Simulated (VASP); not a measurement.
# Zr2Cl (P6_3/mmc) in VASP: notebook

Zr2Cl is run at these levels: PBE; tasks: single point.

Everything below comes from runs of VASP 6.6.1. Logs are shortened: lines on timing, memory, paths and dates and some standing lists are left out, and cuts for length are marked.

**1. The cell of the first run**

Symmetry: P6_3/mmc, No. 194, hexagonal system. The conventional cell has a = 3.304 Å, b = 3.304 Å, c = 13.105 Å, α = 90.00°, β = 90.00°, γ = 120.00°. Within 3.7 Å of Zr (site symmetry 3m) lie 3 Cl at 2.79 Å and 9 Zr at 3.12 to 3.30 Å. Cl (site symmetry -6m2) has 6 Zr at 2.79 Å and 6 Cl at 3.30 Å within 3.7 Å.

**2. Single point, PBE**

INCAR reads:

```
SYSTEM = Zr2Cl
PREC = Accurate
ENCUT = 500
EDIFF = 1E-6
ISMEAR = 0
SIGMA = 0.1
LREAL = .False.
LASPH = .True.
NELM = 120
ALGO = Normal
ISIF = 2
LWAVE = .False.
LCHARG = .False.
GGA = PE
NBANDS = 40
GGA_COMPAT = .False.
```

KPOINTS reads:

```
Automatic mesh
0
Gamma
  6 6 2
  0 0 0
```

POSCAR reads:

```
Zr2Cl
1.0
    3.3044488125      0.0000000000      0.0000000000
   -1.6522244062      2.8617366171      0.0000000000
    0.0000000000      0.0000000000     13.1049384689
Zr Cl
4 2
Direct
    0.3333333333      0.6666666667      0.4057693681
    0.3333333333      0.6666666667      0.0942306319
    0.6666666667      0.3333333333      0.9057693681
    0.6666666667      0.3333333333      0.5942306319
    0.0000000000      0.0000000000      0.2500000000
    0.0000000000      0.0000000000      0.7500000000
```

Potentials or basis: VASP PAW PBE potentials, release 64 (Zr_sv, Cl).

Command:

```bash
$ cat potpaw_PBE.64/Zr_sv/POTCAR potpaw_PBE.64/Cl/POTCAR > POTCAR
$ mpirun -np 1 vasp_std > vasp.out
```

OUTCAR:

```text
SYSTEM = Zr2Cl
   PREC = Accurate
   ENCUT = 500
   EDIFF = 1E-6
   ISMEAR = 0
   LREAL = .False.
   LASPH = .True.
   NELM = 120
   ISIF = 2
   GGA = PE

 ion  position               nearest neighbor table
   1  0.333  0.667  0.406-   5 2.79   5 2.79   5 2.79   4 3.12   4 3.12   4 3.12
   2  0.333  0.667  0.094-   5 2.79   5 2.79   5 2.79   3 3.12   3 3.12   3 3.12
   3  0.667  0.333  0.906-   6 2.79   6 2.79   6 2.79   2 3.12   2 3.12   2 3.12
   4  0.667  0.333  0.594-   6 2.79   6 2.79   6 2.79   1 3.12   1 3.12   1 3.12
   5  0.000  0.000  0.250-   1 2.79   2 2.79   1 2.79   2 2.79   1 2.79   2 2.79
   6  0.000  0.000  0.750-   3 2.79   4 2.79   3 2.79   4 2.79   3 2.79   4 2.79

  LATTYP: Found a hexagonal cell.
 ALAT       =     3.3044488125
 C/A-ratio  =     3.9658470179

  Lattice vectors:

 A1 = (   3.3044488125,   0.0000000000,   0.0000000000)
 A2 = (  -1.6522244062,   2.8617366171,   0.0000000000)
 A3 = (   0.0000000000,   0.0000000000,  13.1049384689)

Analysis of symmetry for initial positions (statically):
=====================================================================
 Subroutine PRICEL returns:
 Original cell was already a primitive cell.

 Routine SETGRP: Setting up the symmetry group for a
 hexagonal supercell.

 Subroutine GETGRP returns: Found 24 space group operations
 (whereof 12 operations were pure point group operations)
 out of a pool of 24 trial point group operations.

The static configuration has the point symmetry D_3d.
 The point group associated with its full space group is D_6h.

Analysis of symmetry for dynamics (positions and initial velocities):
=====================================================================
 Subroutine PRICEL returns:
 Original cell was already a primitive cell.

 Routine SETGRP: Setting up the symmetry group for a
 hexagonal supercell.

 Subroutine GETGRP returns: Found 24 space group operations
 (whereof 12 operations were pure point group operations)
 out of a pool of 24 trial point group operations.

The dynamic configuration has the point symmetry D_3d.
 The point group associated with its full space group is D_6h.

 Subroutine INISYM returns: Found 24 space group operations
 (whereof 12 operations are pure point group operations),
 and found     1 'primitive' translations

----------------------------------------------------------------------------------------
[... 90 lines left out ...]
   EDIFF  = 0.1E-05   stopping-criterion for ELM
   LREAL  =      F    real-space projection
   EDIFFG = 0.1E-04   stopping-criterion for IOM
   NSW    =      0    number of steps for IOM
   IBRION =     -1    ionic relax: 0-MD 1-quasi-New 2-CG
   NFREE  =      0    steps in history (QN), initial steepest desc. (CG)
   ISIF   =      2    stress and relaxation
   ISYM   =      2    0-nonsym 1-usesym 2-fastsym
   POTIM  = 0.5000    time-step for ionic-motion
   TEBEG  =    0.0;   TEEND  =   0.0 temperature during run
   PSTRESS=    0.0 pullay stress
   NELECT =      62.0000    total number of electrons
   NUPDOWN=      -1.0000    fix difference up-down
   EMIN   =  10.00;   EMAX   =-10.00  energy-range for DOS
   EFERMI =   0.00;   METHOD = LEGACY
   ISMEAR =     0;   SIGMA  =   0.10  broadening in eV -4-tet -1-fermi 0-gaus
   EFERMI_NEDOS =   21; number of points for ismear=-14 and -15
   IALGO  =     38    algorithm
   IMIX   =      4    mixing-type and parameters
     AMIX     =   0.40;   BMIX     =  1.00
     AMIX_MAG =   1.60;   BMIX_MAG =  1.00
  volume/ion in A,a.u.               =      20.65       139.38
  Fermi-wavevector in a.u.,A,eV,Ry     =   1.299623  2.455932 22.980523  1.689021
  Thomas-Fermi vector in A             =   2.430875
   LORBIT       =      0    0 simple, 1 ext, 2 COOP (PROOUT), +10 PAW based schemes
   GGA     = PE    functional components
   LHFCALC =     F    Hartree Fock is set to
   AEXX    =    0.0000 exact exchange contribution
   IVDW    =     0    specifies the selected vdW correction
   LEPSILON=     F    determine dielectric tensor
   LRPA    =     F    only Hartree local field effects (RPA)
 non-spin polarized calculation
 Gauss-broadening in eV      SIGMA  =   0.10
  energy-cutoff  :      500.00
  volume of cell :      123.93
 maximum number of plane-waves:      3186
   NGX = 13   NGY = 13   NGZ = 47

 number of electron      62.0000006 magnetization

 Free energy of the ion-electron system (eV)
  ---------------------------------------------------
  ext. energy  EPLUGINS =         0.00000000
  ---------------------------------------------------
  free energy    TOTEN  =       -41.09629978 eV

  energy without entropy =      -41.06545442  energy(sigma->0) =      -41.08087710

 E-fermi :   9.4477     XC(G=0): -11.0271

 val. band max:        9.4464651470   @ k =   0.1667   0.1667   0.5000
 cond. band min:       9.4728645498   @ k =   0.1667   0.1667   0.0000
 fundamental gap:      0.0263994028
 Fermi energy:         9.4477457330

 k-point     1 :       0.0000    0.0000    0.0000
  band No.  band energies     occupation
      1     -39.7610      2.00000
      2     -39.7594      2.00000
      3     -39.6709      2.00000
      4     -39.6693      2.00000
      5     -18.2170      2.00000
      6     -18.1446      2.00000
[... 591 lines left out ...]
     39      12.5319      0.00000
     40      12.5322      0.00000

------------------------ aborting loop because EDIFF is reached ----------------------------------------

  FORCE on cell =-STRESS in cart. coord.  units (eV):
  Direction    XX          YY          ZZ          XY          YZ          ZX
  --------------------------------------------------------------------------------------
  -------------------------------------------------------------------------------------
  Total       -0.0683646     -0.0683646     -0.1287056     -0.0000000      0.0000000      0.0000000
  in kB       -0.8838494     -0.8838494     -1.6639662     -0.0000000      0.0000000      0.0000000
  external PRESSURE =      -1.1438883 kB  Pullay stress =       0.0000000 kB

 VOLUME and BASIS-vectors are now :
 -----------------------------------------------------------------------------
  energy-cutoff  :      500.00
  volume of cell :      123.93
      direct lattice vectors                 reciprocal lattice vectors
     3.304448812  0.000000000  0.000000000     0.302622330  0.174719084  0.000000000
    -1.652224406  2.861736617  0.000000000     0.000000000  0.349438168  0.000000000
     0.000000000  0.000000000 13.104938469     0.000000000  0.000000000  0.076307111

 POSITION                                       TOTAL-FORCE (eV/Angst)
 -----------------------------------------------------------------------------------
     -0.00000      1.90782      5.31758         0.000000      0.000000      0.087338
     -0.00000      1.90782      1.23489         0.000000      0.000000     -0.087338
      1.65222      0.95391     11.87005        -0.000000      0.000000      0.087338
      1.65222      0.95391      7.78736        -0.000000      0.000000     -0.087338
      0.00000      0.00000      3.27623         0.000000     -0.000000      0.000000
      0.00000      0.00000      9.82870         0.000000      0.000000      0.000000
 -----------------------------------------------------------------------------------
    total drift:                               -0.000000      0.000000      0.000000

  FREE ENERGIE OF THE ION-ELECTRON SYSTEM (eV)
  ---------------------------------------------------
  free  energy   TOTEN  =       -41.0962997753 eV

  energy  without entropy=      -41.0654544167  energy(sigma->0) =      -41.08087710
```

It took 60 s on 1 thread of Intel Xeon 8481C, shared host; peak memory 0.24 GiB.

What came out:

- Free energy: -41.0963 eV
- Pressure: -0.1 GPa
- Largest force: 0.087 eV/Å
- Band gap on the k mesh: zero (bands 31 and 32 overlap by 0.93 eV)

Forces in eV/Å, atoms in the order of the input:
```
Zr   0.000  0.000  0.087
Zr   0.000  0.000 -0.087
Zr   0.000  0.000  0.087
Zr   0.000  0.000 -0.087
Cl   0.000  0.000  0.000
Cl   0.000  0.000  0.000
```

Stress tensor (GPa, compression positive):
```
-0.09  0.00  0.00
 0.00 -0.09  0.00
 0.00  0.00 -0.17
```

Caveat: the k points lie up to 0.37 Å⁻¹ apart, too coarse for converged energies and pressures of a metal.

**3. Single point, PBE**

INCAR reads:

```
PREC = Accurate
ENCUT = 500
EDIFF = 1E-6
ISMEAR = 0
SIGMA = 0.2
LREAL = F
LASPH = T
NELM = 120
ALGO = Normal
ISIF = 2
LWAVE = F
LCHARG = F
GGA = PE
NBANDS = 40
GGA_COMPAT = F
```

KPOINTS reads:

```
Automatic mesh
0
Gamma
  6 6 2
```

POSCAR is that of step 2.

Potentials or basis: VASP PAW PBE potentials, release 64 (Zr_sv, Cl).

Command:

```bash
$ cat potpaw_PBE.64/Zr_sv/POTCAR potpaw_PBE.64/Cl/POTCAR > POTCAR
$ mpirun -np 1 vasp_std > vasp.out
```

OUTCAR:

```text
PREC = Accurate
   ENCUT = 500
   EDIFF = 1E-6
   ISMEAR = 0
   LREAL = F
   LASPH = T
   NELM = 120
   ISIF = 2
   GGA = PE

 ion  position               nearest neighbor table
   1  0.333  0.667  0.406-   5 2.79   5 2.79   5 2.79   4 3.12   4 3.12   4 3.12
   2  0.333  0.667  0.094-   5 2.79   5 2.79   5 2.79   3 3.12   3 3.12   3 3.12
   3  0.667  0.333  0.906-   6 2.79   6 2.79   6 2.79   2 3.12   2 3.12   2 3.12
   4  0.667  0.333  0.594-   6 2.79   6 2.79   6 2.79   1 3.12   1 3.12   1 3.12
   5  0.000  0.000  0.250-   1 2.79   2 2.79   1 2.79   2 2.79   1 2.79   2 2.79
   6  0.000  0.000  0.750-   3 2.79   4 2.79   3 2.79   4 2.79   3 2.79   4 2.79

  LATTYP: Found a hexagonal cell.
 ALAT       =     3.3044488125
 C/A-ratio  =     3.9658470179

  Lattice vectors:

 A1 = (   3.3044488125,   0.0000000000,   0.0000000000)
 A2 = (  -1.6522244062,   2.8617366171,   0.0000000000)
 A3 = (   0.0000000000,   0.0000000000,  13.1049384689)

Analysis of symmetry for initial positions (statically):
=====================================================================
 Subroutine PRICEL returns:
 Original cell was already a primitive cell.
[... 173 lines left out ...]
 fundamental gap:      0.0265235477
 Fermi energy:         9.4599108233

 k-point     1 :       0.0000    0.0000    0.0000
  band No.  band energies     occupation
      1     -39.7580      2.00000
      2     -39.7564      2.00000
      3     -39.6680      2.00000
      4     -39.6664      2.00000
      5     -18.2125      2.00000
      6     -18.1400      2.00000
[... 591 lines left out ...]
     39      12.5335      0.00000
     40      12.5338      0.00000

------------------------ aborting loop because EDIFF is reached ----------------------------------------

  FORCE on cell =-STRESS in cart. coord.  units (eV):
  Direction    XX          YY          ZZ          XY          YZ          ZX
  --------------------------------------------------------------------------------------
  -------------------------------------------------------------------------------------
  Total       -0.0381762     -0.0381762      0.0153754     -0.0000000      0.0000000      0.0000000
  in kB       -0.4935600     -0.4935600      0.1987807     -0.0000000      0.0000000      0.0000000
  external PRESSURE =      -0.2627798 kB  Pullay stress =       0.0000000 kB

 VOLUME and BASIS-vectors are now :
 -----------------------------------------------------------------------------
  energy-cutoff  :      500.00
  volume of cell :      123.93
      direct lattice vectors                 reciprocal lattice vectors
     3.304448812  0.000000000  0.000000000     0.302622330  0.174719084  0.000000000
    -1.652224406  2.861736617  0.000000000     0.000000000  0.349438168  0.000000000
     0.000000000  0.000000000 13.104938469     0.000000000  0.000000000  0.076307111

 POSITION                                       TOTAL-FORCE (eV/Angst)
 -----------------------------------------------------------------------------------
     -0.00000      1.90782      5.31758         0.000000     -0.000000      0.043599
     -0.00000      1.90782      1.23489        -0.000000      0.000000     -0.043599
      1.65222      0.95391     11.87005         0.000000     -0.000000      0.043599
      1.65222      0.95391      7.78736        -0.000000      0.000000     -0.043599
      0.00000      0.00000      3.27623        -0.000000      0.000000      0.000000
      0.00000      0.00000      9.82870        -0.000000     -0.000000      0.000000
 -----------------------------------------------------------------------------------
    total drift:                               -0.000000      0.000000      0.000000

  FREE ENERGIE OF THE ION-ELECTRON SYSTEM (eV)
  ---------------------------------------------------
  free  energy   TOTEN  =       -41.1439031535 eV

  energy  without entropy=      -41.0169450226  energy(sigma->0) =      -41.08042409
```

OSZICAR:

```text
N       E                     dE             d eps       ncg     rms          rms(c)
DAV:   1     0.607861999575E+03    0.60786E+03   -0.31971E+04  1120   0.148E+03
DAV:   2     0.123841533220E+02   -0.59548E+03   -0.57587E+03  1296   0.429E+02
DAV:   3    -0.401879206811E+02   -0.52572E+02   -0.51462E+02  1792   0.985E+01
DAV:   4    -0.437789923624E+02   -0.35911E+01   -0.35650E+01  1688   0.230E+01
DAV:   5    -0.439558559358E+02   -0.17686E+00   -0.17677E+00  1576   0.434E+00    0.213E+01
DAV:   6    -0.415360005331E+02    0.24199E+01   -0.52685E+00  1232   0.105E+01    0.910E+00
DAV:   7    -0.411423278354E+02    0.39367E+00   -0.23623E+00  1544   0.599E+00    0.264E+00
DAV:   8    -0.411453204470E+02   -0.29926E-02   -0.21112E-01  1528   0.269E+00    0.664E-01
DAV:   9    -0.411436346533E+02    0.16858E-02   -0.39411E-02  1368   0.104E+00    0.340E-01
DAV:  10    -0.411439405664E+02   -0.30591E-03   -0.34209E-03  1512   0.303E-01    0.720E-02
DAV:  11    -0.411439098337E+02    0.30733E-04   -0.16250E-04  1496   0.567E-02    0.341E-02
DAV:  12    -0.411439038728E+02    0.59609E-05   -0.59741E-05  1528   0.286E-02    0.618E-03
DAV:  13    -0.411439031535E+02    0.71930E-06   -0.43681E-06  1160   0.876E-03
   1 F= -.41143903E+02 E0= -.41080424E+02  d E =-.126958E+00
```

stdout:

```text
POSCAR found type information on POSCAR ZrCl
 POSCAR found :  2 types and       6 ions
 scaLAPACK will be used
 LDA part: xc-table for (Slater+PW92), standard interpolation
 POSCAR, INCAR and KPOINTS ok, starting setup
 FFT: planning ... GRIDC
 FFT: planning ... GRID_SOFT
 FFT: planning ... GRID
 WAVECAR not read
 entering main loop
```

Run time: 51 s. Hardware: 1 thread of Intel Xeon 8481C, shared host; peak memory 0.24 GiB.

What came out:

* Free energy: -41.1439 eV
* Pressure: 0.0 GPa
* Largest force: 0.044 eV/Å
* Band gap on the k mesh: zero (bands 31 and 32 overlap by 0.93 eV)

Forces on the atoms (eV/Å):
```
Zr   0.000  0.000  0.044
Zr   0.000  0.000 -0.044
Zr   0.000  0.000  0.044
Zr   0.000  0.000 -0.044
Cl   0.000  0.000  0.000
Cl   0.000  0.000  0.000
```

Caveat: the k points lie up to 0.37 Å⁻¹ apart, too coarse for converged energies and pressures of a metal.

The gap in the log of VASP goes by the Fermi energy; the results here count the filled bands.